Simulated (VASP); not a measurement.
# ZnCdTeS4 (P4/mmm) in VASP: single point with PBE

Aim: the single point of ZnCdTeS4 with PBE.

Program: VASP 6.6.1. These are calculated values, not measurements. Logs are shortened: lines on timing, memory, paths and dates and some standing lists are left out, and cuts for length are marked.

**1. The cell of the first run**

Symmetry: P4/mmm, No. 123, tetragonal system. The conventional cell has a = 5.060 Å, b = 5.060 Å, c = 5.755 Å, α = 90.00°, β = 90.00°, γ = 90.00°. Zn (site symmetry 4/mmm) has 8 S at 2.88 Å and 4 Te at 3.58 Å within 3.8 Å. Cd (site symmetry 4/mmm) has 2 Te at 2.88 Å and 8 S at 2.94 Å within 3.8 Å. Within 3.8 Å of Te (site symmetry 4/mmm) lie 2 Cd at 2.88 Å and 8 S at 2.88 Å and 4 Zn at 3.58 Å. Within 3.7 Å of S (site symmetry 2mm) lie 6 S at 2.77 to 3.58 Å and 2 Zn at 2.88 Å and 2 Te at 2.88 Å and 2 Cd at 2.94 Å.

The cell was generated, and may not be a known phase.

**2. Single point, PBE**

Input file INCAR:

```
PREC = Accurate
ENCUT = 500
EDIFF = 1E-6
ISMEAR = 0
SIGMA = 0.15
LREAL = False
LASPH = True
NELM = 120
ALGO = Normal
ISIF = 2
LWAVE = False
LCHARG = True
GGA = PE
LELF = True
LVHAR = True
NBANDS = 36
GGA_COMPAT = False
```

Input file KPOINTS:

```
Automatic mesh
0
Gamma
  3 3 2
```

Input file POSCAR:

```
ZnCdTeS4
1.0
    5.0596367921      0.0000000000      0.0000000000
    0.0000000000      5.0596367921      0.0000000000
    0.0000000000      0.0000000000      5.7549597300
Zn Cd Te S
1 1 1 4
Direct
    0.0000000000      0.0000000000      0.5000000000
    0.5000000000      0.5000000000      0.0000000000
    0.5000000000      0.5000000000      0.5000000000
    0.0000000000      0.5000000000      0.2593850849
    0.5000000000      0.0000000000      0.2593850849
    0.0000000000      0.5000000000      0.7406149151
    0.5000000000      0.0000000000      0.7406149151
```

Potentials or basis: VASP PAW PBE potentials, release 64 (Zn, Cd, Te, S).

On the command line:

```
cat potpaw_PBE.64/Zn/POTCAR potpaw_PBE.64/Cd/POTCAR potpaw_PBE.64/Te/POTCAR potpaw_PBE.64/S/POTCAR > POTCAR
mpirun -np 1 vasp_std > vasp.out
```

OUTCAR:

```text
PREC = Accurate
   ENCUT = 500
   EDIFF = 1E-6
   ISMEAR = 0
   LREAL = False
   LASPH = True
   NELM = 120
   ISIF = 2
   GGA = PE

 ion  position               nearest neighbor table
   1  0.000  0.000  0.500-   4 2.88   5 2.88   6 2.88   7 2.88   4 2.88   6 2.88   5 2.88   7 2.88

   2  0.500  0.500  0.000-   3 2.88   3 2.88   5 2.94   6 2.94   7 2.94   4 2.94   5 2.94   7 2.94
                             4 2.94   6 2.94
   3  0.500  0.500  0.500-   2 2.88   2 2.88   5 2.88   6 2.88   7 2.88   4 2.88   5 2.88   7 2.88
                             4 2.88   6 2.88
   4  0.000  0.500  0.259-   6 2.77   3 2.88   1 2.88   1 2.88   3 2.88   2 2.94   2 2.94
   5  0.500  0.000  0.259-   7 2.77   3 2.88   1 2.88   3 2.88   1 2.88   2 2.94   2 2.94
   6  0.000  0.500  0.741-   4 2.77   3 2.88   1 2.88   1 2.88   3 2.88   2 2.94   2 2.94
   7  0.500  0.000  0.741-   5 2.77   3 2.88   1 2.88   3 2.88   1 2.88   2 2.94   2 2.94

  LATTYP: Found a simple tetragonal cell.
 ALAT       =     5.0596367921
 C/A-ratio  =     1.1374254648

  Lattice vectors:

 A1 = (   5.0596367921,   0.0000000000,   0.0000000000)
 A2 = (   0.0000000000,   5.0596367921,   0.0000000000)
 A3 = (   0.0000000000,   0.0000000000,   5.7549597300)

Analysis of symmetry for initial positions (statically):
=====================================================================
 Subroutine PRICEL returns:
 Original cell was already a primitive cell.

 Routine SETGRP: Setting up the symmetry group for a
 simple tetragonal supercell.

 Subroutine GETGRP returns: Found 16 space group operations
 (whereof 16 operations were pure point group operations)
 out of a pool of 16 trial point group operations.

The static configuration has the point symmetry D_4h.

Analysis of symmetry for dynamics (positions and initial velocities):
=====================================================================
 Subroutine PRICEL returns:
 Original cell was already a primitive cell.

 Routine SETGRP: Setting up the symmetry group for a
 simple tetragonal supercell.

 Subroutine GETGRP returns: Found 16 space group operations
 (whereof 16 operations were pure point group operations)
 out of a pool of 16 trial point group operations.

The dynamic configuration has the point symmetry D_4h.

 Subroutine INISYM returns: Found 16 space group operations
 (whereof 16 operations are pure point group operations),
 and found     1 'primitive' translations

[... 91 lines left out ...]
   ISIF   =      2    stress and relaxation
   ISYM   =      2    0-nonsym 1-usesym 2-fastsym
   POTIM  = 0.5000    time-step for ionic-motion
   TEBEG  =    0.0;   TEEND  =   0.0 temperature during run
   PSTRESS=    0.0 pullay stress
   NELECT =      54.0000    total number of electrons
   NUPDOWN=      -1.0000    fix difference up-down
   EMIN   =  10.00;   EMAX   =-10.00  energy-range for DOS
   EFERMI =   0.00;   METHOD = LEGACY
   ISMEAR =     0;   SIGMA  =   0.15  broadening in eV -4-tet -1-fermi 0-gaus
   EFERMI_NEDOS =   21; number of points for ismear=-14 and -15
   IALGO  =     38    algorithm
   IMIX   =      4    mixing-type and parameters
     AMIX     =   0.40;   BMIX     =  1.00
     AMIX_MAG =   1.60;   BMIX_MAG =  1.00
  volume/ion in A,a.u.               =      21.05       142.03
  Fermi-wavevector in a.u.,A,eV,Ry     =   1.171599  2.214002 18.675967  1.372645
  Thomas-Fermi vector in A             =   2.308041
   LORBIT       =      0    0 simple, 1 ext, 2 COOP (PROOUT), +10 PAW based schemes
   GGA     = PE    functional components
   LHFCALC =     F    Hartree Fock is set to
   AEXX    =    0.0000 exact exchange contribution
   IVDW    =     0    specifies the selected vdW correction
   LEPSILON=     F    determine dielectric tensor
   LRPA    =     F    only Hartree local field effects (RPA)
 non-spin polarized calculation
 Gauss-broadening in eV      SIGMA  =   0.15
  energy-cutoff  :      500.00
  volume of cell :      147.33
 maximum number of plane-waves:      3773
 NGX is ok and might be reduce to    40

 number of electron      53.9999991 magnetization

 Free energy of the ion-electron system (eV)
  ---------------------------------------------------
  ext. energy  EPLUGINS =         0.00000000
  ---------------------------------------------------
  free energy    TOTEN  =       -19.50173143 eV

  energy without entropy =      -19.46208599  energy(sigma->0) =      -19.48190871

 E-fermi :   4.9281     XC(G=0): -10.0245

 val. band max:        4.9280518369   @ k =   0.3333   0.0000   0.0000
 cond. band min:       5.0447829346   @ k =   0.3333   0.3333   0.5000
 fundamental gap:      0.1167310976
 Fermi energy:         4.9280617085

 k-point     1 :       0.0000    0.0000    0.0000
  band No.  band energies     occupation
      1     -10.3207      2.00000
      2      -8.1724      2.00000
      3      -7.3912      2.00000
      4      -6.3139      2.00000
      5      -6.0652      2.00000
      6      -3.9984      2.00000
[... 223 lines left out ...]
     35      10.4738      0.00000
     36      10.5908      0.00000

------------------------ aborting loop because EDIFF is reached ----------------------------------------

  FORCE on cell =-STRESS in cart. coord.  units (eV):
  Direction    XX          YY          ZZ          XY          YZ          ZX
  --------------------------------------------------------------------------------------
  -------------------------------------------------------------------------------------
  Total        0.0543691      0.0543691     -0.0290134      0.0000000      0.0000000     -0.0000000
  in kB        0.5912645      0.5912645     -0.3155206      0.0000000      0.0000000     -0.0000000
  external PRESSURE =       0.2890028 kB  Pullay stress =       0.0000000 kB

 VOLUME and BASIS-vectors are now :
 -----------------------------------------------------------------------------
  energy-cutoff  :      500.00
  volume of cell :      147.33
      direct lattice vectors                 reciprocal lattice vectors
     5.059636792  0.000000000  0.000000000     0.197642645  0.000000000  0.000000000
     0.000000000  5.059636792  0.000000000     0.000000000  0.197642645  0.000000000
     0.000000000  0.000000000  5.754959730     0.000000000  0.000000000  0.173763162

 POSITION                                       TOTAL-FORCE (eV/Angst)
 -----------------------------------------------------------------------------------
      0.00000      0.00000      2.87748        -0.000000     -0.000000      0.000000
      2.52982      2.52982      0.00000        -0.000000     -0.000000      0.000000
      2.52982      2.52982      2.87748        -0.000000     -0.000000      0.000000
      0.00000      2.52982      1.49275         0.000000     -0.000000      0.033829
      2.52982      0.00000      1.49275        -0.000000      0.000000      0.033829
      0.00000      2.52982      4.26221        -0.000000     -0.000000     -0.033829
      2.52982      0.00000      4.26221         0.000000      0.000000     -0.033829
 -----------------------------------------------------------------------------------
    total drift:                               -0.000000     -0.000000     -0.000000

  FREE ENERGIE OF THE ION-ELECTRON SYSTEM (eV)
  ---------------------------------------------------
  free  energy   TOTEN  =       -19.5017314310 eV

  energy  without entropy=      -19.4620859872  energy(sigma->0) =      -19.48190871
```

It took 58 s on 1 thread of Intel Xeon 8481C, shared host; peak memory 0.25 GiB.

Results:

```
Free energy            : -19.5017 eV
Pressure               : 0.0 GPa
Largest force          : 0.034 eV/Å
Band gap on the k mesh : zero (bands 27 and 28 overlap by 1.95 eV)
```

Forces on the atoms (eV/Å):
```
Zn   0.000  0.000  0.000
Cd   0.000  0.000  0.000
Te   0.000  0.000  0.000
S    0.000  0.000  0.034
S    0.000  0.000  0.034
S    0.000  0.000 -0.034
S    0.000  0.000 -0.034
```

Caveat: the k points lie up to 0.55 Å⁻¹ apart, too coarse for converged energies and pressures of a metal; spin-orbit coupling is left out, which moves the levels of the heavy elements.

The gap in the log of VASP goes by the Fermi energy; the results here count the filled bands.